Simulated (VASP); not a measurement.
# Os (R-3m) in VASP: notebook, part 2 of 2

VASP 6.6.1.

### Step 4. Single point, PBE

INCAR reads:

```
SYSTEM = Os
PREC = Accurate ; ENCUT = 520
EDIFF = 1E-7 ; ISMEAR = 0
SIGMA = 0.1 ; LREAL = .FALSE.
LASPH = .TRUE. ; NELM = 100
ALGO = Normal ; ISIF = 2
LWAVE = .FALSE. ; LCHARG = .FALSE.
GGA = PE ; NBANDS = 19
```

KPOINTS reads:

```
regular mesh
0
G
  9 9 9
  0 0 0
```

POSCAR reads:

```
Os
1.0
    1.3746949321      0.7936804891      6.5559475581
   -1.3746949321      0.7936804891      6.5559475581
    0.0000000000     -1.5873609782      6.5559475581
Os
3
Direct
    0.0000000000      0.0000000000      0.0000000000
    0.2206510479      0.2206510479      0.2206510479
    0.7793489521      0.7793489521      0.7793489521
```

Potentials or basis: VASP PAW PBE potentials, release 64 (Os).

Launch:

```
> cat potpaw_PBE.64/Os/POTCAR > POTCAR
> mpirun -np 1 vasp_std > vasp.out
```

OUTCAR:

```text
SYSTEM = Os
   PREC = Accurate
   ENCUT = 520
   EDIFF = 1E-7
   ISMEAR = 0
   LREAL = .FALSE.
   LASPH = .TRUE.
   NELM = 100
   ISIF = 2
   GGA = PE

 ion  position               nearest neighbor table
   1  0.000  0.000  0.000-   3 2.73   2 2.73   3 2.73   3 2.73   2 2.73   2 2.73
   2  0.221  0.221  0.221-   3 2.65   3 2.65   3 2.65   1 2.73   1 2.73   1 2.73
   3  0.779  0.779  0.779-   2 2.65   2 2.65   2 2.65   1 2.73   1 2.73   1 2.73

  LATTYP: Found a trigonal (rhomboedric) cell.
 ALAT       =     6.7453808832
 COS(alpha) =     0.9169327747

  Lattice vectors:

 A1 = (   1.3746949321,   0.7936804891,   6.5559475581)
 A2 = (  -1.3746949321,   0.7936804891,   6.5559475581)
 A3 = (   0.0000000000,  -1.5873609782,   6.5559475581)

Analysis of symmetry for initial positions (statically):
=====================================================================
 Subroutine PRICEL returns:
 Original cell was already a primitive cell.

 Routine SETGRP: Setting up the symmetry group for a
 trigonal (rhombohedral) supercell.

 Subroutine GETGRP returns: Found 12 space group operations
 (whereof 12 operations were pure point group operations)
 out of a pool of 12 trial point group operations.

The static configuration has the point symmetry D_3d.

Analysis of symmetry for dynamics (positions and initial velocities):
=====================================================================
 Subroutine PRICEL returns:
 Original cell was already a primitive cell.

 Routine SETGRP: Setting up the symmetry group for a
 trigonal (rhombohedral) supercell.

 Subroutine GETGRP returns: Found 12 space group operations
 (whereof 12 operations were pure point group operations)
 out of a pool of 12 trial point group operations.

The dynamic configuration has the point symmetry D_3d.

[... 114 lines left out ...]
   EFERMI =   0.00;   METHOD = LEGACY
   ISMEAR =     0;   SIGMA  =   0.10  broadening in eV -4-tet -1-fermi 0-gaus
   EFERMI_NEDOS =   21; number of points for ismear=-14 and -15
   IALGO  =     38    algorithm
   IMIX   =      4    mixing-type and parameters
     AMIX     =   0.40;   BMIX     =  1.00
     AMIX_MAG =   1.60;   BMIX_MAG =  1.00
  volume/ion in A,a.u.               =      14.31        96.54
  Fermi-wavevector in a.u.,A,eV,Ry     =   1.348753  2.548773 24.750818  1.819134
  Thomas-Fermi vector in A             =   2.476396
   LORBIT       =      0    0 simple, 1 ext, 2 COOP (PROOUT), +10 PAW based schemes
   GGA     = PE    functional components
   LHFCALC =     F    Hartree Fock is set to
   AEXX    =    0.0000 exact exchange contribution
   IVDW    =     0    specifies the selected vdW correction
   LEPSILON=     F    determine dielectric tensor
   LRPA    =     F    only Hartree local field effects (RPA)
 non-spin polarized calculation
 Gauss-broadening in eV      SIGMA  =   0.10
  energy-cutoff  :      520.00
  volume of cell :       42.92
 maximum number of plane-waves:      1170
 NGX is ok and might be reduce to    50

 number of electron      24.0000001 magnetization

 Free energy of the ion-electron system (eV)
  ---------------------------------------------------
  ext. energy  EPLUGINS =         0.00000000
  ---------------------------------------------------
  free energy    TOTEN  =       -33.62108702 eV

  energy without entropy =      -33.61075809  energy(sigma->0) =      -33.61592255

 E-fermi :   9.2931     XC(G=0): -13.9266

 val. band max:        9.2911012088   @ k =   0.4444  -0.0000   0.0000
 cond. band min:       9.3115930931   @ k =   0.3333   0.3333   0.1111
 fundamental gap:      0.0204918843
 Fermi energy:         9.2930827938

 k-point     1 :       0.0000    0.0000    0.0000
  band No.  band energies     occupation
      1      -1.6120      2.00000
      2       1.4075      2.00000
      3       1.5014      2.00000
      4       5.9011      2.00000
      5       5.9011      2.00000
      6       6.1382      2.00000
[... 505 lines left out ...]
      6       5.1311      2.00000
[... 11 lines left out ...]
     18      15.3427      0.00000
     19      17.8716      0.00000

 [... further k-points ...]

------------------------ aborting loop because EDIFF is reached ----------------------------------------

  FORCE on cell =-STRESS in cart. coord.  units (eV):
  Direction    XX          YY          ZZ          XY          YZ          ZX
  --------------------------------------------------------------------------------------
  -------------------------------------------------------------------------------------
  Total       -0.0141145     -0.0141145     -0.0184070      0.0000000      0.0000000      0.0000000
  in kB       -0.5269118     -0.5269118     -0.6871568      0.0000000      0.0000000      0.0000000
  external PRESSURE =      -0.5803268 kB  Pullay stress =       0.0000000 kB

 VOLUME and BASIS-vectors are now :
 -----------------------------------------------------------------------------
  energy-cutoff  :      520.00
  volume of cell :       42.92
      direct lattice vectors                 reciprocal lattice vectors
     1.374694932  0.793680489  6.555947558     0.363717061  0.209992143  0.050844417
    -1.374694932  0.793680489  6.555947558    -0.363717061  0.209992143  0.050844417
     0.000000000 -1.587360978  6.555947558     0.000000000 -0.419984286  0.050844417

 POSITION                                       TOTAL-FORCE (eV/Angst)
 -----------------------------------------------------------------------------------
      0.00000      0.00000      0.00000         0.000000      0.000000      0.000000
      0.00000      0.00000      4.33973        -0.000000      0.000000     -0.019625
      0.00000      0.00000     15.32811        -0.000000      0.000000      0.019625
 -----------------------------------------------------------------------------------
    total drift:                               -0.000000      0.000000     -0.000000

  FREE ENERGIE OF THE ION-ELECTRON SYSTEM (eV)
  ---------------------------------------------------
  free  energy   TOTEN  =       -33.6210870165 eV

  energy  without entropy=      -33.6107580859  energy(sigma->0) =      -33.61592255
```

OSZICAR:

```text
N       E                     dE             d eps       ncg     rms          rms(c)
DAV:   1     0.175640308040E+03    0.17564E+03   -0.11436E+04  3318   0.121E+03
DAV:   2    -0.238411104981E+02   -0.19948E+03   -0.18689E+03  3287   0.411E+02
DAV:   3    -0.354869925278E+02   -0.11646E+02   -0.10950E+02  3855   0.798E+01
DAV:   4    -0.357742064596E+02   -0.28721E+00   -0.28533E+00  3533   0.136E+01
DAV:   5    -0.357768385050E+02   -0.26320E-02   -0.26312E-02  3701   0.113E+00    0.272E+01
DAV:   6    -0.341102634014E+02    0.16666E+01   -0.17785E+00  3554   0.981E+00    0.122E+01
DAV:   7    -0.336331332351E+02    0.47713E+00   -0.12599E+00  3716   0.806E+00    0.585E-01
DAV:   8    -0.336274127667E+02    0.57205E-02   -0.22198E-02  3742   0.126E+00    0.450E-01
DAV:   9    -0.336239481300E+02    0.34646E-02   -0.54546E-03  4130   0.647E-01    0.325E-01
DAV:  10    -0.336210775635E+02    0.28706E-02   -0.35739E-03  3299   0.534E-01    0.727E-02
DAV:  11    -0.336211198431E+02   -0.42280E-04   -0.89524E-05  3997   0.692E-02    0.161E-02
DAV:  12    -0.336210955282E+02    0.24315E-04   -0.75668E-06  3495   0.280E-02    0.597E-03
DAV:  13    -0.336210876268E+02    0.79014E-05   -0.12163E-06  3466   0.101E-02    0.101E-03
DAV:  14    -0.336210873246E+02    0.30220E-06   -0.40786E-08  1864   0.186E-03    0.521E-04
DAV:  15    -0.336210870383E+02    0.28633E-06   -0.62421E-09  1756   0.624E-04    0.332E-04
DAV:  16    -0.336210870165E+02    0.21777E-07   -0.19700E-09  1720   0.589E-04
   1 F= -.33621087E+02 E0= -.33615923E+02  d E =-.103289E-01
```

stdout:

```text
POSCAR found type information on POSCAR Os
 POSCAR found :  1 types and       3 ions
 scaLAPACK will be used
 LDA part: xc-table for (Slater+PW92), standard interpolation
 POSCAR, INCAR and KPOINTS ok, starting setup
 FFT: planning ... GRIDC
 FFT: planning ... GRID_SOFT
 FFT: planning ... GRID
 WAVECAR not read
 entering main loop
```

It took 3.7 min on 1 thread of Intel Xeon Platinum 8559C (Emerald Rapids), shared host; peak memory 0.36 GiB.

Results:

| Item | Value |
| --- | --- |
| Free energy | -33.6211 eV |
| Pressure | -0.1 GPa |
| Largest force | 0.020 eV/Å |
| Band gap on the k mesh | zero (bands 12 and 13 overlap by 3.43 eV) |

Forces on the atoms (eV/Å):
```
Os   0.000  0.000  0.000
Os   0.000  0.000 -0.020
Os   0.000  0.000  0.020
```

Caveat: spin-orbit coupling is left out, which moves the levels of the heavy elements.

### Step 5. Relaxation of cell and atoms, PBE

This run uses another cell than the first one, of 16.41 Å³/atom.

INCAR reads:

```
ALGO = Normal ; EDIFF = 1E-6
EDIFFG = -0.04 ; ENCUT = 600
GGA = PE ; IBRION = 2
ISIF = 3 ; ISMEAR = 0
LASPH = T ; LCHARG = F
LREAL = F ; LWAVE = F
NELM = 100 ; NSW = 90
PREC = Accurate ; SIGMA = 0.1
```

KPOINTS reads:

```
k-points
0
Gamma
  9 9 9
```

POSCAR reads:

```
Os
1.0
    1.4327910480      0.8272222972      6.9245892307
   -1.4327910480      0.8272222972      6.9245892307
    0.0000000000     -1.6544445945      6.9245892307
Os
3
Direct
    0.0000000000      0.0000000000      0.0000000000
    0.2222200000      0.2222200000      0.2222200000
    0.7777800000      0.7777800000      0.7777800000
```

Launch:

```
> cat potpaw_PBE.64/Os/POTCAR > POTCAR
> mpirun -np 1 vasp_std > vasp.out
```

It took 32 min on 1 thread of Intel Xeon Platinum 8559C (Emerald Rapids), shared host; peak memory 0.59 GiB.

It converged, with:

| Property | Result |
| --- | --- |
| Free energy | -33.6244 eV |
| Relaxed volume | 14.31 Å³/atom |
| Relaxed cell | a = 6.747 Å, b = 6.747 Å, c = 6.747 Å, α = 23.52°, β = 23.52°, γ = 23.52° |
| Space group after relaxing (to 0.1 Å) | R-3m (No. 166) |
| Pressure after relaxing | -0.1 GPa |
| Band gap on the k mesh | zero (bands 12 and 13 overlap by 3.43 eV) |

Forces on the atoms (eV/Å):
```
Os   0.000  0.000  0.000
Os   0.000  0.000 -0.002
Os   0.000  0.000  0.002
```

Final structure:
```
Os
1.0
     1.37493    0.79381    6.55707
    -1.37493    0.79381    6.55707
     0.00000   -1.58763    6.55707
Os
3
Direct
  0.00000 0.00000 0.00000
  0.22062 0.22062 0.22062
  0.77938 0.77938 0.77938
```

Levels at points of the mesh, in eV from the Fermi level:
```tsv
k point	band 10	band 11	band 12	band 13	band 14	band 15
(0.00, 0.00, 0.00)	-2.64	-2.58	-2.58	-1.16	-1.16	0.91
```

Caveat: the highest band is partly filled, so the run has too few bands; spin-orbit coupling is left out, which moves the levels of the heavy elements.

### Step 6. Summary

```tsv
task	cell	k mesh	cutoff (eV)	gap on the mesh (eV)	pressure (GPa)	largest force (eV/Å)
single point	a = 6.752 Å, angles 23.5°, 3 atoms, atomic positions A	21 × 21 × 21	520	none	-0.2	0.01
single point	a = 7.119 Å, angles 23.2°, 3 atoms, atomic positions B	9 × 9 × 9	520	none	-39.5	0.62
single point	a = 6.745 Å, angles 23.5°, 3 atoms, atomic positions C	9 × 9 × 9	520	none	-0.1	0.02
relaxation of cell and atoms	relaxed from a = 7.119 Å, angles 23.2°, 3 atoms, atomic positions B	9 × 9 × 9	600	none	-0.1	-
```

Alike in all rows: level PBE; potentials or basis VASP PAW PBE potentials, release 64 (Os); no spin polarisation; smearing gaussian 0.1 eV.

Caveats: spin-orbit coupling is left out, which moves the levels of the heavy elements; the stress differs along the axes, from -44 to -37 GPa (at least some runs); the highest band is partly filled, so the run has too few bands (at least some runs).

Absolute energies hang on the potentials; compare differences alone.

The gap in the log of VASP goes by the Fermi energy; the results here count the filled bands.